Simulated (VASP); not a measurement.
# PdI (zincblende type) (F-43m) in VASP: a series of runs

PdI (zincblende type) is run at these levels: PBE, PBEsol; tasks: single point.

All numbers are computed with VASP 6.6.1; they aren't measurements. Logs are shortened: lines on timing, memory, paths and dates and some standing lists are left out, and cuts for length are marked.

## Step 1: The cell of the first run

The structure is cubic, space group F-43m (No. 216). The conventional cell has a = 4.476 Å, b = 4.476 Å, c = 4.476 Å, α = 90.00°, β = 90.00°, γ = 90.00°. Within 2.6 Å of Pd (site symmetry -43m) lie 4 I at 1.94 Å. I (site symmetry -43m) has 4 Pd at 1.94 Å within 2.6 Å.

## Step 2: Single point, PBE

INCAR

```
SYSTEM = PdI
PREC     = Accurate       ! precision mode
ENCUT    = 500            ! plane-wave cutoff, eV
EDIFF    = 1E-6           ! SCF threshold, eV
ISMEAR   = -1             ! smearing method
SIGMA    = 0.1            ! smearing width, eV
LREAL    = .FALSE.        ! projectors in reciprocal space
LASPH    = .TRUE.         ! aspherical terms in the spheres
NELM     = 120            ! most SCF steps
ALGO     = Normal         ! electronic algorithm
ISIF     = 2              ! what is computed and relaxed
LWAVE    = .FALSE.        ! write WAVECAR
LCHARG   = .FALSE.        ! write CHGCAR
GGA      = PE             ! functional
NBANDS   = 16             ! bands
GGA_COMPAT= .FALSE.
```

KPOINTS

```
Automatic mesh
0
G
  15 15 15
  0 0 0
```

POSCAR

```
PdI
1.0
    0.0000000000      2.2381012680      2.2381012680
    2.2381012680      0.0000000000      2.2381012680
    2.2381012680      2.2381012680      0.0000000000
Pd I
1 1
Direct
    0.0000000000      0.0000000000      0.0000000000
    0.2500000000      0.2500000000      0.2500000000
```

Potentials or basis: VASP PAW PBE potentials, release 64 (Pd, I).

Command:

```sh
$ cat potpaw_PBE.64/Pd/POTCAR potpaw_PBE.64/I/POTCAR > POTCAR
$ mpirun -np 1 vasp_std > vasp.out
```

OUTCAR:

```text
SYSTEM = PdI
   PREC = Accurate
   ENCUT = 500
   EDIFF = 1E-6
   ISMEAR = -1
   LREAL = .FALSE.
   LASPH = .TRUE.
   NELM = 120
   ISIF = 2
   GGA = PE

 ion  position               nearest neighbor table
   1  0.000  0.000  0.000-   2 1.94   2 1.94   2 1.94   2 1.94
   2  0.250  0.250  0.250-   1 1.94   1 1.94   1 1.94   1 1.94

  LATTYP: Found a face centered cubic cell.
 ALAT       =     4.4762025360

  Lattice vectors:

 A1 = (   0.0000000000,   2.2381012680,   2.2381012680)
 A2 = (   2.2381012680,   0.0000000000,   2.2381012680)
 A3 = (   2.2381012680,   2.2381012680,   0.0000000000)

Analysis of symmetry for initial positions (statically):
=====================================================================
 Subroutine PRICEL returns:
 Original cell was already a primitive cell.

 Routine SETGRP: Setting up the symmetry group for a
 face centered cubic supercell.

 Subroutine GETGRP returns: Found 24 space group operations
 (whereof 24 operations were pure point group operations)
 out of a pool of 48 trial point group operations.

The static configuration has the point symmetry T_d .

Analysis of symmetry for dynamics (positions and initial velocities):
=====================================================================
 Subroutine PRICEL returns:
 Original cell was already a primitive cell.

 Routine SETGRP: Setting up the symmetry group for a
 face centered cubic supercell.

 Subroutine GETGRP returns: Found 24 space group operations
 (whereof 24 operations were pure point group operations)
 out of a pool of 48 trial point group operations.

The dynamic configuration has the point symmetry T_d .

 Subroutine INISYM returns: Found 24 space group operations
 (whereof 24 operations are pure point group operations),
 and found     1 'primitive' translations

----------------------------------------------------------------------------------------

                                     Primitive cell

  volume of cell :      22.4217

  direct lattice vectors                    reciprocal lattice vectors
     0.000000000  2.238101268  2.238101268    -0.223403653  0.223403653  0.223403653
     2.238101268  0.000000000  2.238101268     0.223403653 -0.223403653  0.223403653
     2.238101268  2.238101268  0.000000000     0.223403653  0.223403653 -0.223403653

  length of vectors
     3.165153167  3.165153167  3.165153167     0.386946478  0.386946478  0.386946478

  position of ions in fractional coordinates (direct lattice)
     0.000000000  0.000000000  0.000000000
     0.250000000  0.250000000  0.250000000

  ion indices of the primitive-cell ions
   primitive index   ion index
                 1           1
                 2           2

----------------------------------------------------------------------------------------

 KPOINTS: Automatic mesh

Automatic generation of k-mesh.
 Grid dimensions read from file:
 generate k-points for:   15   15   15

 Generating k-lattice:

  Cartesian coordinates                     Fractional coordinates (reciprocal lattice)
    -0.014893577  0.014893577  0.014893577     0.066666667  0.000000000  0.000000000
     0.014893577 -0.014893577  0.014893577     0.000000000  0.066666667  0.000000000
     0.014893577  0.014893577 -0.014893577     0.000000000  0.000000000  0.066666667

  Length of vectors
     0.025796432  0.025796432  0.025796432

  Shift w.r.t. Gamma in fractional coordinates (k-lattice)
     0.000000000  0.000000000  0.000000000

 Subroutine IBZKPT returns following result:
 ===========================================

 Found    120 irreducible k-points:

 Following reciprocal coordinates:
            Coordinates               Weight
  0.000000  0.000000  0.000000      1.000000
  0.066667  0.000000  0.000000      8.000000
  0.133333  0.000000  0.000000      8.000000
  0.200000  0.000000  0.000000      8.000000
  0.266667  0.000000  0.000000      8.000000
  0.333333  0.000000  0.000000      8.000000
[... 16 lines left out ...]
  0.133333  0.133333  0.000000      6.000000
  0.200000  0.133333  0.000000     24.000000
 [... further k-points ...]
   k-points           NKPTS =    120   k-points in BZ     NKDIM =    120   number of bands    NBANDS=     16
   number of dos      NEDOS =    301   number of ions     NIONS =      2
   total plane-waves  NPLWV =  13824
   dimension x,y,z NGX =    24 NGY =   24 NGZ =   24
   dimension x,y,z NGXF=    48 NGYF=   48 NGZF=   48
   ions per type =               1   1
   NGX,Y,Z   is equivalent  to a cutoff of  12.61, 12.61, 12.61 a.u.
   NGXF,Y,Z  is equivalent  to a cutoff of  25.21, 25.21, 25.21 a.u.
 SYSTEM =  PdI
   PREC   = accura    normal or accurate (medium, high low for compatibility)
   ISTART =      0    job   : 0-new  1-cont  2-samecut
   ICHARG =      2    charge: 1-file 2-atom 10-const
   ISPIN  =      1    spin polarized calculation?
   LNONCOLLINEAR =      F non collinear calculations
   LSORBIT =      F    spin-orbit coupling
   LASPH  =      T    aspherical Exc in radial PAW
   ENCUT  =  500.0 eV  36.75 Ry    6.06 a.u.   5.77  5.77  5.77*2*pi/ulx,y,z
   NELM   =    120;   NELMIN=  2; NELMDL= -5     # of ELM steps
   EDIFF  = 0.1E-05   stopping-criterion for ELM
   LREAL  =      F    real-space projection
   EDIFFG = 0.1E-04   stopping-criterion for IOM
   NSW    =      0    number of steps for IOM
   IBRION =     -1    ionic relax: 0-MD 1-quasi-New 2-CG
   NFREE  =      0    steps in history (QN), initial steepest desc. (CG)
   ISIF   =      2    stress and relaxation
   ISYM   =      2    0-nonsym 1-usesym 2-fastsym
   POTIM  = 0.5000    time-step for ionic-motion
   TEBEG  =    0.0;   TEEND  =   0.0 temperature during run
   PSTRESS=    0.0 pullay stress
   NELECT =      17.0000    total number of electrons
   NUPDOWN=      -1.0000    fix difference up-down
   EMIN   =  10.00;   EMAX   =-10.00  energy-range for DOS
   EFERMI =   0.00;   METHOD = LEGACY
   ISMEAR =    -1;   SIGMA  =   0.10  broadening in eV -4-tet -1-fermi 0-gaus
   EFERMI_NEDOS =   21; number of points for ismear=-14 and -15
   IALGO  =     38    algorithm
   IMIX   =      4    mixing-type and parameters
     AMIX     =   0.40;   BMIX     =  1.00
     AMIX_MAG =   1.60;   BMIX_MAG =  1.00
  volume/ion in A,a.u.               =      11.21        75.65
  Fermi-wavevector in a.u.,A,eV,Ry     =   1.492799  2.820982 30.319897  2.228450
  Thomas-Fermi vector in A             =   2.605281
   LORBIT       =      0    0 simple, 1 ext, 2 COOP (PROOUT), +10 PAW based schemes
   GGA     = PE    functional components
   LHFCALC =     F    Hartree Fock is set to
   AEXX    =    0.0000 exact exchange contribution
   IVDW    =     0    specifies the selected vdW correction
   LEPSILON=     F    determine dielectric tensor
   LRPA    =     F    only Hartree local field effects (RPA)
 non-spin polarized calculation
  energy-cutoff  :      500.00
  volume of cell :       22.42
 maximum number of plane-waves:       584
   NGX = 11   NGY = 11   NGZ = 11

 number of electron      16.9999996 magnetization

 Free energy of the ion-electron system (eV)
  ---------------------------------------------------
  ext. energy  EPLUGINS =         0.00000000
  ---------------------------------------------------
  free energy    TOTEN  =        19.56088779 eV

  energy without entropy =       19.57445302  energy(sigma->0) =       19.56767040

 E-fermi :  24.1033     XC(G=0): -14.5416

 val. band max:       24.0857003936   @ k =   0.4667   0.0000   0.0000
 cond. band min:      24.1262472537   @ k =  -0.2667   0.2667   0.0000
 fundamental gap:      0.0405468601
 Fermi energy:        24.1033236399

 k-point     1 :       0.0000    0.0000    0.0000
  band No.  band energies     occupation
      1       1.2494      2.00000
      2      10.5213      2.00000
      3      10.5213      2.00000
      4      10.5213      2.00000
      5      14.4286      2.00000
      6      14.4286      2.00000
[... 8 lines left out ...]
     15      35.3348      0.00000
     16      35.3348      0.00000

 k-point     2 :       0.0667    0.0000    0.0000
  band No.  band energies     occupation
      1       1.3486      2.00000
      2      10.4561      2.00000
      3      10.5663      2.00000
      4      10.5663      2.00000
      5      14.3928      2.00000
      6      14.3928      2.00000
[... 8 lines left out ...]
     15      35.3339      0.00000
     16      35.3339      0.00000

 k-point     3 :       0.1333    0.0000    0.0000
  band No.  band energies     occupation
      1       1.6363      2.00000
      2      10.2900      2.00000
      3      10.6893      2.00000
      4      10.6893      2.00000
      5      14.3076      2.00000
      6      14.3076      2.00000
[... 8 lines left out ...]
     15      35.3767      0.00000
     16      35.3767      0.00000

 k-point     4 :       0.2000    0.0000    0.0000
  band No.  band energies     occupation
      1       2.0795      2.00000
      2      10.0990      2.00000
      3      10.8545      2.00000
      4      10.8545      2.00000
      5      14.2308      2.00000
      6      14.2308      2.00000
[... 8 lines left out ...]
     15      35.5262      0.00000
     16      36.1853      0.00000
[... 324 lines left out ...]
 k-point    22 :      -0.0667    0.0667    0.0000
  band No.  band energies     occupation
      1       1.5108      2.00000
      2      10.3488      2.00000
      3      10.6283      2.00000
      4      10.6572      2.00000
      5      14.2855      2.00000
      6      14.3939      2.00000
[... 8 lines left out ...]
     15      34.7271      0.00000
     16      36.1078      0.00000

 k-point    23 :       0.1333    0.1333    0.0000
  band No.  band energies     occupation
      1       1.7666      2.00000
      2      10.1073      2.00000
      3      10.8194      2.00000
      4      10.8194      2.00000
      5      14.0462      2.00000
      6      14.4548      2.00000
[... 8 lines left out ...]
     15      36.6815      0.00000
     16      37.7170      0.00000

 k-point    24 :       0.2000    0.1333    0.0000
  band No.  band energies     occupation
      1       2.0980      2.00000
      2       9.9205      2.00000
      3      10.9768      2.00000
      4      10.9961      2.00000
      5      13.8923      2.00000
      6      14.4516      2.00000
[... 8 lines left out ...]
     15      37.4756      0.00000
     16      37.9238      0.00000

 [... further k-points ...]

------------------------ aborting loop because EDIFF is reached ----------------------------------------

  FORCE on cell =-STRESS in cart. coord.  units (eV):
  Direction    XX          YY          ZZ          XY          YZ          ZX
  --------------------------------------------------------------------------------------
  -------------------------------------------------------------------------------------
  Total       81.3858991     81.3858991     81.3858991     -0.0000000     -0.0000000     -0.0000000
  in kB     5815.5467645   5815.5467645   5815.5467645     -0.0000000     -0.0000000     -0.0000000
  external PRESSURE =    5815.5467645 kB  Pullay stress =       0.0000000 kB

 VOLUME and BASIS-vectors are now :
 -----------------------------------------------------------------------------
  energy-cutoff  :      500.00
  volume of cell :       22.42
      direct lattice vectors                 reciprocal lattice vectors
     0.000000000  2.238101268  2.238101268    -0.223403653  0.223403653  0.223403653
     2.238101268  0.000000000  2.238101268     0.223403653 -0.223403653  0.223403653
     2.238101268  2.238101268  0.000000000     0.223403653  0.223403653 -0.223403653

 POSITION                                       TOTAL-FORCE (eV/Angst)
 -----------------------------------------------------------------------------------
      0.00000      0.00000      0.00000         0.000000      0.000000      0.000000
      1.11905      1.11905      1.11905        -0.000000     -0.000000     -0.000000
 -----------------------------------------------------------------------------------
    total drift:                                0.000001      0.000001      0.000001

  FREE ENERGIE OF THE ION-ELECTRON SYSTEM (eV)
  ---------------------------------------------------
  free  energy   TOTEN  =        19.5608877899 eV

  energy  without entropy=       19.5744530180  energy(sigma->0) =       19.56767040
```

It took 31 s on 1 thread of Intel Xeon (Emerald Rapids), shared host; peak memory 0.17 GiB.

Results:

* Free energy: 19.5609 eV
* Pressure: 581.6 GPa
* Band gap on the k mesh: zero (an odd number of electrons rules out a gap without spin polarisation)

Caveat: atoms lie so close that the PAW spheres overlap strongly, which falsifies energies and pressures; the cell stands under pressure; spin-orbit coupling is left out, which moves the levels of the heavy elements; an odd number of electrons without spin polarisation forces a metal; a magnetic or distorted state may lie lower.

## Step 3: Single point, PBEsol (22.42 Å³/atom)

This run uses another cell than the first one, of 22.42 Å³/atom.

INCAR

```
ALGO = Normal ; EDIFF = 1E-6
ENCUT = 500 ; GGA = PS
GGA_COMPAT = F ; ISIF = 2
ISMEAR = -1 ; LASPH = T
LCHARG = T ; LELF = T
LREAL = F ; LVHAR = T
LWAVE = F ; NBANDS = 16
NELM = 120 ; PREC = Accurate
SIGMA = 0.1
```

KPOINTS

```
k-points
0
Gamma
  12 12 12
```

POSCAR

```
PdI
1.0
    0.0000000000      2.8198308993      2.8198308993
    2.8198308993      0.0000000000      2.8198308993
    2.8198308993      2.8198308993      0.0000000000
Pd I
1 1
Direct
    0.0000000000      0.0000000000      0.0000000000
    0.2500000000      0.2500000000      0.2500000000
```

Potentials or basis: VASP PAW PBE potentials, release 64 (Pd, I).

Command:

```sh
$ cat potpaw_PBE.64/Pd/POTCAR potpaw_PBE.64/I/POTCAR > POTCAR
$ mpirun -np 1 vasp_std > vasp.out
```

Run time: 98 s. Hardware: 1 thread of Intel Xeon 8481C, shared host; peak memory 0.2 GiB.

Results (log left out):

```
Free energy            : -6.9725 eV
Pressure               : 24.5 GPa
Band gap on the k mesh : zero (an odd number of electrons rules out a gap without spin polarisation)
```

Levels at points of the mesh, in eV from the Fermi level:
```csv
k point,band 7,band 8,band 9,band 10,band 11,band 12
"(0.00, 0.00, 0.00)",1.75,1.75,1.75,2.13,5.80,5.80
"(0.50, 0.00, 0.00)",-2.98,0.01,0.01,3.31,6.68,6.68
"(0.50, 0.50, 0.00)",-2.64,-2.09,-2.09,3.69,4.46,11.16
```

Caveat: the cell stands under pressure; the PAW data sets were made with another functional, which shifts forces and pressure a little; spin-orbit coupling is left out, which moves the levels of the heavy elements; an odd number of electrons without spin polarisation forces a metal; a magnetic or distorted state may lie lower.

The gap in the log of VASP goes by the Fermi energy; the results here count the filled bands.